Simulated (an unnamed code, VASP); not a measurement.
Be2CdS2 in VASP and in the unnamed code

The input INCAR:

```
SYSTEM = Be2CdS2
ALGO     = Normal         ! electronic algorithm
EDIFF    = 1E-6           ! SCF threshold, eV
EDIFFG   = -0.04          ! ionic threshold
ENCUT    = 600            ! plane-wave cutoff, eV
GGA      = PE             ! functional
IBRION   = 2              ! ionic algorithm
ISIF     = 3              ! what is computed and relaxed
ISMEAR   = 0              ! smearing method
LASPH    = .TRUE.         ! aspherical terms in the spheres
LCHARG   = .FALSE.        ! write CHGCAR
LREAL    = .FALSE.        ! projectors in reciprocal space
LWAVE    = .FALSE.        ! write WAVECAR
NELM     = 100            ! most SCF steps
NSW      = 90             ! ionic steps
PREC     = Accurate       ! precision mode
SIGMA    = 0.1            ! smearing width, eV
```

KPOINTS

```
k-points
0
G
  6 6 4
  0 0 0
```

File POSCAR:

```
Be2CdS2
1.0
    3.8070380900     -1.6795038800      0.0000000000
    3.8070380900      1.6795038800      0.0000000000
   -1.4173934400      0.0000000000      6.0350771000
Be Cd S
2 1 2
Direct
    0.1720079900      0.1720079900      0.6466159800
    0.8279920100      0.8279920100      0.3533840200
    0.5000000000      0.5000000000      0.0000000000
    0.1054550000      0.1054550000      0.2568300100
    0.8945450000      0.8945450000      0.7431699900
```

Input for the unnamed code:

```yaml
crystal:
  lattice:
    - [3.80703809, -1.67950388, 0.0]
    - [3.80703809, 1.67950388, 0.0]
    - [-1.41739344, 0.0, 6.0350771]
  atoms:
    - { symbol: Be, position: [0.17200799, 0.17200799, 0.64661598] }
    - { symbol: Be, position: [0.82799201, 0.82799201, 0.35338402] }
    - { symbol: Cd, position: [0.5, 0.5, 0.0] }
    - { symbol: S, position: [0.105455, 0.105455, 0.25683001] }
    - { symbol: S, position: [0.894545, 0.894545, 0.74316999] }
basis:
  ecutwfc: 420
kpoints:
  mp_grid: { grid: [6, 6, 4] }
hamiltonian:
  xc: pbe
scf:
  occupations: { method: gaussian, width: 0.1 }
  lower_state_search: "off"
output:
  forces: true
  stress: true
  eigenvalues: true
relax:
  adjacent_minimum: "off"
  f_tol: 0.04
  max_steps: 70
  cell: { stress_tol: 0.4 }
```

Change from the starting cell: species swapped into the Li2CuO2 type (C2/m, No. 12).

Alike in both runs: task relaxation of cell and atoms; functional PBE; k mesh 6 × 6 × 4; occupations gaussian, width 0.1 eV; no spin polarisation.

|  | VASP | unnamed code |
| --- | --- | --- |
| version | VASP 6.6.1 | unnamed code |
| potentials or method | VASP PAW PBE potentials, release 64 (Be, Cd, S), cutoff 600 eV | scalar-relativistic, plane waves, PAW |
| valence electrons in the cell | 28 | 36 |

|  | VASP | unnamed code | unnamed code less VASP |
| --- | --- | --- | --- |
| gap on the k mesh at the Fermi level, each at its own relaxed structure (eV) | none | none | - |
| relaxed volume (Å³/atom) | 19.39 | 20.98 | +1.586 |
| relaxed cell length with the largest relative difference (Å) | 9.521 | 10.352 | +0.8310 |

A gap of «none» marks a metal or a gap that the smearing closes. One of these differences is far larger than is usual between the two programs; its cause wasn't traced. VASP's potentials hold 28 valence electrons a cell and the unnamed code's 36, so a difference there can come from the potentials and not from the codes.

Noted on VASP's run: the volume moved by over 15 %.

Cost of the runs:

|  | VASP | unnamed code |
| --- | --- | --- |
| wall time | not given | 5.3 min |
| run on | 1 core | 1 thread |
| processor | Intel Xeon 8259CL | AMD EPYC (Zen 3) |
| launch command | `mpirun -np 1 vasp_std > vasp.out` | `dft run input.yaml --threads 1 --pin off --max-ram 2560MiB --backend cpu --events-out ev --progress --plain --runs-dir out` |

Each run was timed once on a host shared with other jobs, which can slow it. The unnamed code's time covers its whole relaxation, of 23 steps. The unnamed code was a development build. These times show the scale of the cost.
